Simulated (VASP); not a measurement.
# Si2H10O in VASP: a series of runs, part 2 of 2

VASP 6.6.1. The steps go on from the part before.

## 3. Single point, PBEsol

The input, INCAR:

```
PREC     = Accurate       # precision mode
ENCUT    = 520            # plane-wave cutoff, eV
EDIFF    = 1E-6           # SCF threshold, eV
ISMEAR   = -1             # smearing method
SIGMA    = 0.05           # smearing width, eV
LREAL    = Auto         
LASPH    = True           # aspherical terms in the spheres
NELM     = 60             # most SCF steps
ALGO     = Normal         # electronic algorithm
ISIF     = 2              # what is computed and relaxed
LWAVE    = False          # write WAVECAR
LCHARG   = True           # write CHGCAR
GGA      = PS             # functional
LELF     = True           # ELF
LVHAR    = True         
NBANDS   = 61             # bands
```

The input, KPOINTS:

```
Automatic mesh
0
Gamma
  1 1 1
```

The input, POSCAR:

```
Si2H10O
1.0
    8.6267060000      0.0000000000      0.0000000000
    0.0000000000      8.6267060000      0.0000000000
    0.0000000000      0.0000000000      8.6267060000
O H Si
3 30 6
Direct
    0.7709199780      0.6452173054      0.1412126483
    0.7484664483      0.2608411600      0.2621626377
    0.8622526373      0.7781417380      0.4851446195
    0.8818661491      0.5980034558      0.1834303847
    0.7151397069      0.5395570453      0.1357412667
    0.7903480193      0.3638120970      0.3185804640
    0.8419088352      0.2013167019      0.2325453076
    0.8056725244      0.8758267640      0.4298743924
    0.8966922021      0.7170291882      0.3950175189
    0.5548119989      0.5810908590      0.5600979099
    0.6288379365      0.4092987520      0.7559664141
    0.6275280507      0.6952016216      0.8011748633
    0.3567526238      0.5998349776      0.7466465184
    0.5476945662      0.3091678330      0.5067055722
    0.5134288800      0.0666534828      0.6763531758
    0.3579465905      0.1588787192      0.4540435248
    0.5841627152     -0.0110354984      0.4442831366
    0.2528659259      0.9045978848      0.0731565443
    0.5444140556      0.9538403187      0.0954130116
    0.4349864247      0.9902852839     -0.1414097107
    0.3857323989      1.1720232497      0.0866958953
    0.1255056101      0.1225844488      0.6730610734
   -0.1431832730      0.2503736652      0.7540769327
    0.0741302648      0.3654349644      0.6445565666
   -0.0786279259      0.1995547316      0.4911955966
    1.0451845699      1.0305787632      0.9107415971
    1.0650299199      0.7833928732      1.0193230185
    0.8473338491      0.9360235529      1.1024254217
    0.8479714041      0.8536166643      0.8007343707
    0.2996160991      0.6327560021      0.2281983413
    0.2430823538      0.3821620906      0.2480552832
    0.0483150811      0.5768714038      0.1166030232
    0.2939476551      0.4825016640     -0.0076970283
    0.5356505716      0.5552988591      0.7406998685
    0.5127449573      0.1301423742      0.5140548432
    0.4000484078      1.0090525862      0.0319936717
   -0.0125308548      0.2151226668      0.6347729945
    0.9408573794      0.8954286839      0.9533766423
    0.2141489463      0.5228646948      0.1495935992
```

Potentials or basis: VASP PAW PBE potentials, release 64 (O, H, Si).

The run is started by

```console
> cat potpaw_PBE.64/O/POTCAR potpaw_PBE.64/H/POTCAR potpaw_PBE.64/Si/POTCAR > POTCAR
> mpirun -np 1 vasp_gam > vasp.out
```

OUTCAR:

```text
PREC = Accurate
   ENCUT = 520
   EDIFF = 1E-6
   ISMEAR = -1
   LREAL = Auto
   LASPH = True
   NELM = 60
   ISIF = 2
   GGA = PS

 ion  position               nearest neighbor table
   1  0.771  0.645  0.141-   5 1.03   4 1.10
   2  0.748  0.261  0.262-   7 0.99   6 1.08
   3  0.862  0.778  0.485-   9 0.99   8 1.08
   4  0.882  0.598  0.183-   1 1.10
   5  0.715  0.540  0.136-   1 1.03
[... 331 lines left out ...]
  -------------------------------------------------------------------------------------
  Total       -6.9377233     -9.0028869     -1.6838492      3.8858242      0.3570419      0.9527064
  in kB      -17.3138066    -22.4676363     -4.2022200      9.6974766      0.8910351      2.3775774
  external PRESSURE =     -14.6612210 kB  Pullay stress =       0.0000000 kB

 VOLUME and BASIS-vectors are now :
 -----------------------------------------------------------------------------
  energy-cutoff  :      520.00
  volume of cell :      642.00
      direct lattice vectors                 reciprocal lattice vectors
     8.626706000  0.000000000  0.000000000     0.115919101  0.000000000  0.000000000
     0.000000000  8.626706000  0.000000000     0.000000000  0.115919101  0.000000000
     0.000000000  0.000000000  8.626706000     0.000000000  0.000000000  0.115919101

 POSITION                                       TOTAL-FORCE (eV/Angst)
 -----------------------------------------------------------------------------------
      6.65050      5.56610      1.21820         2.215825     -3.431344      1.366542
      6.45680      2.25020      2.26160         1.288283      2.617004      1.122153
      7.43840      6.71280      4.18520        -1.326519      2.627910     -1.738927
      7.60760      5.15880      1.58240        -2.804593      1.527285     -1.426171
      6.16930      4.65460      1.17100         0.584178      1.769399     -0.085473
      6.81810      3.13850      2.74830        -0.995355     -3.008636     -1.425123
[... 31 lines left out ...]
      8.11650      7.72460      8.22450         0.197203     -0.004019      0.234043
      1.84740      4.51060      1.29050        -0.342071     -2.123478     -1.795861
 -----------------------------------------------------------------------------------
    total drift:                               -0.006116      0.001212     -0.001679

  FREE ENERGIE OF THE ION-ELECTRON SYSTEM (eV)
  ---------------------------------------------------
  free  energy   TOTEN  =      -151.4868633868 eV

  energy  without entropy=     -151.4868633868  energy(sigma->0) =     -151.48686339
```

OSZICAR:

```text
N       E                     dE             d eps       ncg     rms          rms(c)
DAV:   1     0.377658030777E+03    0.37766E+03   -0.29261E+04   122   0.961E+02
DAV:   2    -0.104895804259E+03   -0.48255E+03   -0.46442E+03   167   0.189E+02
DAV:   3    -0.161682585459E+03   -0.56787E+02   -0.56443E+02   156   0.702E+01
DAV:   4    -0.162896434635E+03   -0.12138E+01   -0.12115E+01   156   0.118E+01
DAV:   5    -0.162917898655E+03   -0.21464E-01   -0.21457E-01   156   0.153E+00    0.216E+01
DAV:   6    -0.153767094547E+03    0.91508E+01   -0.19826E+01   132   0.153E+01    0.115E+01
DAV:   7    -0.151830281439E+03    0.19368E+01   -0.24009E+00   148   0.555E+00    0.481E+00
DAV:   8    -0.151430435025E+03    0.39985E+00   -0.11589E+00   156   0.407E+00    0.900E-01
DAV:   9    -0.151458359542E+03   -0.27925E-01   -0.12226E-01   140   0.139E+00    0.563E-01
DAV:  10    -0.151479346866E+03   -0.20987E-01   -0.28464E-02   148   0.599E-01    0.293E-01
DAV:  11    -0.151484822533E+03   -0.54757E-02   -0.67696E-03   156   0.410E-01    0.110E-01
DAV:  12    -0.151486386165E+03   -0.15636E-02   -0.28750E-03   140   0.214E-01    0.692E-02
DAV:  13    -0.151486776682E+03   -0.39052E-03   -0.54446E-04   148   0.108E-01    0.271E-02
DAV:  14    -0.151486834062E+03   -0.57380E-04   -0.20517E-04   140   0.624E-02    0.213E-02
DAV:  15    -0.151486861007E+03   -0.26944E-04   -0.13386E-04   172   0.532E-02    0.166E-02
DAV:  16    -0.151486861181E+03   -0.17371E-06   -0.39218E-05   156   0.275E-02    0.859E-03
DAV:  17    -0.151486862881E+03   -0.17000E-05   -0.14668E-05   140   0.141E-02    0.305E-03
DAV:  18    -0.151486863387E+03   -0.50620E-06   -0.16534E-06   132   0.534E-03
   1 F= -.15148686E+03 E0= -.15148686E+03  d E =-.318077E-10
```

stdout:

```text
POSCAR found type information on POSCAR O H Si
 POSCAR found :  3 types and      39 ions
 scaLAPACK will be used
 -----------------------------------------------------------------------------
|                                                                             |
|                                                                             |
|     You enforced a specific xc type in the INCAR file but a different       |
|     I HOPE YOU KNOW WHAT YOU ARE DOING!                                     |
|                                                                             |
 -----------------------------------------------------------------------------

 LDA part: xc-table for (Slater+PW92), standard interpolation
 POSCAR, INCAR and KPOINTS ok, starting setup
 FFT: planning ... GRIDC
 FFT: planning ... GRID_SOFT
 FFT: planning ... GRID
 WAVECAR not read
 entering main loop
```

It took 78 s on 1 thread of AMD EPYC 9R45 (Zen 5), shared host; peak memory 0.5 GiB.

Results:

```
Free energy            : -151.4869 eV
Pressure               : -1.5 GPa
Largest force          : 4.307 eV/Å
Band gap on the k mesh : 4.48 eV
```

Forces on the atoms (eV/Å):
```
O    2.216 -3.431  1.367
O    1.288  2.617  1.122
O   -1.327  2.628 -1.739
H   -2.805  1.527 -1.426
H    0.584  1.769 -0.085
H   -0.995 -3.009 -1.425
H   -0.351  0.449  0.149
H    1.486 -2.864  1.520
H   -0.278  0.336  0.288
H   -0.044 -0.184  0.930
H   -0.609 -0.169  0.619
H   -0.377 -0.610  0.172
H    1.168 -0.950  0.488
H    0.700 -1.233  0.062
H   -0.171  0.563 -0.010
H   -0.993 -0.553 -0.305
H    0.420  0.380 -0.705
H    1.262  0.889 -0.116
H    0.671 -0.515  0.735
H   -0.543  0.273  0.620
H   -0.244  0.127 -0.156
H   -0.181 -0.854  0.096
H    0.627 -0.701 -0.426
H   -0.165  0.383 -0.348
H   -0.990 -0.518 -2.509
H   -0.379 -0.095  0.138
H   -0.791  0.173 -0.690
H    0.253 -0.016 -0.924
H    0.553  0.059  1.241
H    1.119  2.039  1.056
H   -0.597 -0.102 -0.035
H    0.481 -0.459  0.305
H   -0.575  0.350  0.741
Si  -0.138  2.000 -2.227
Si   0.173  0.894  0.680
Si  -1.111 -0.801 -0.802
Si   0.810  1.735  3.162
Si   0.197 -0.004  0.234
Si  -0.342 -2.123 -1.796
```

Caveat: the k points lie up to 0.73 Å⁻¹ apart; the PAW data sets were made with another functional, which shifts forces and pressure a little.

## 4. Single point, PBEsol

The input, INCAR:

```
SYSTEM = Si2H10O
  PREC = Accurate
  ENCUT = 520
  EDIFF = 1E-6
  ISMEAR = -1
  SIGMA = 0.05
  LREAL = Auto
  LASPH = .True.
  NELM = 100
  ALGO = Normal
  ISIF = 2
  LWAVE = .False.
  LCHARG = .False.
  GGA = PS
  NBANDS = 61
```

The input, KPOINTS:

```
Automatic mesh
0
Gamma
  1 1 1
  0 0 0
```

The input, POSCAR:

```
Si2H10O
1.0
    8.6267060000      0.0000000000      0.0000000000
    0.0000000000      8.6267060000      0.0000000000
    0.0000000000      0.0000000000      8.6267060000
O H Si
3 30 6
Direct
    0.7736556688      0.7188143423      0.1531407237
    0.7716154926      0.2723287429      0.2397091080
    0.8632495416      0.8190264047      0.5104729430
    0.8106454538      0.6525665764      0.0584116348
    0.6608547921      0.7205531289      0.1926691370
    0.7401898245      0.2894963616      0.3549558777
    0.7330492079      0.1662511740      0.2045508448
    0.9107879647      0.7291195504      0.5822268662
    0.7892004202      0.7548304069      0.4383248948
    0.4482591617      0.6219059743      0.6370913765
    0.6771877933      0.4936530815      0.7446179341
    0.5625438029      0.7041158004      0.8539876055
    0.3986110110      0.4554229621      0.8453864082
    0.5281621977      0.2819848039      0.4679190412
    0.5009907606      0.1983375810      0.7226512646
    0.3821041311      0.0445477103      0.5083979911
    0.6331385351     -0.0072333519      0.5151328908
    0.4087655242      0.9160159162      0.1998793050
    0.5995567717      1.0425763901      0.0097024287
    0.3714047981      0.9091187297     -0.0788249884
    0.3603924835      1.1894690743      0.0481527944
   -0.0198917176      0.0234388421      0.5897963835
   -0.1122096893      0.2514864886      0.7053561348
    0.1978970884      0.2527847825      0.6527056793
   -0.0248762390      0.2768032201      0.4710836326
    1.1120003394      0.9460737389      0.8363215345
    0.9660118242      0.7154295046      0.8969356322
    0.9946670259      0.9304478442      1.0999331610
    0.8358114905      0.9339949686      0.8539644216
    0.2889167661      0.6132120418      0.2034612052
    0.1648601448      0.4693564380      0.3255935696
    0.0127163253      0.6167939420      0.1132413693
    0.2726301325      0.4588889432      0.0321095908
    0.5174860486      0.5579186308      0.7741773048
    0.5274319074      0.1204863131      0.5482046102
    0.4229887978      1.0251189736      0.0422988798
    0.0202626588      0.1954743792      0.5999277128
    0.9769082197      0.8934580592      0.9352584868
    0.1513787534      0.5280115029      0.1663439093
```

The run is started by

```console
> cat potpaw_PBE.64/O/POTCAR potpaw_PBE.64/H/POTCAR potpaw_PBE.64/Si/POTCAR > POTCAR
> mpirun -np 1 vasp_gam > vasp.out
```

Wall time 65 s (1 thread of AMD EPYC 9R45 (Zen 5), shared host); peak memory 0.49 GiB.

It converged, with:

```
Free energy            : -150.8299 eV
Pressure               : -1.7 GPa
Largest force          : 4.022 eV/Å
Band gap on the k mesh : 4.45 eV
```

Forces on the atoms (eV/Å):
```
O   -0.483 -0.302 -0.223
O   -0.895 -0.812  1.382
O   -0.473 -3.971  0.425
H   -1.957  1.100  2.079
H    2.009 -0.747 -1.838
H    0.444 -0.790 -2.516
H    0.440  1.628  0.913
H   -1.289  2.403 -1.900
H    1.799  1.326  1.374
H   -0.412  0.186 -1.237
H   -0.313 -0.392 -0.109
H   -0.261  0.030  0.610
H    0.177 -0.110  0.311
H    0.401 -0.928 -0.146
H    0.580 -1.217 -1.425
H   -0.815 -0.114 -0.187
H    1.049  0.035  0.076
H    0.040  1.366 -1.322
H   -0.757 -0.002  0.319
H   -0.188  0.589  0.071
H   -0.208 -0.588  0.009
H    0.647  0.549 -0.174
H    0.684 -0.013  0.234
H   -1.931 -0.709 -0.381
H   -0.362  1.231 -2.560
H   -0.186  0.031  0.312
H    0.282  0.724  0.426
H    0.038  0.125  0.371
H   -0.776  0.712 -0.090
H    0.848  1.985  0.193
H   -0.749 -1.003  0.251
H    0.373 -0.272  0.221
H   -1.908 -0.150  1.054
Si   0.937  0.285  0.349
Si  -1.235  2.188  1.756
Si   1.240 -1.332  1.028
Si   1.062 -0.807  2.953
Si   0.491 -1.406 -1.205
Si   1.657 -0.826 -1.404
```

Stress tensor (GPa, compression positive):
```
-1.80 -0.04  1.13
-0.04 -1.81 -1.26
 1.13 -1.26 -1.55
```

Levels at points of the mesh, in eV from the valence-band top:
| k point | band 33 | band 34 | band 35 | band 36 | band 37 | band 38 | band 39 | band 40 |
| --- | --- | --- | --- | --- | --- | --- | --- | --- |
| (0.00, 0.00, 0.00) | -0.55 | -0.37 | -0.15 | 0.00 | 4.45 | 5.00 | 5.26 | 5.45 |

Caveat: the k points lie up to 0.73 Å⁻¹ apart; the PAW data sets were made with another functional, which shifts forces and pressure a little.
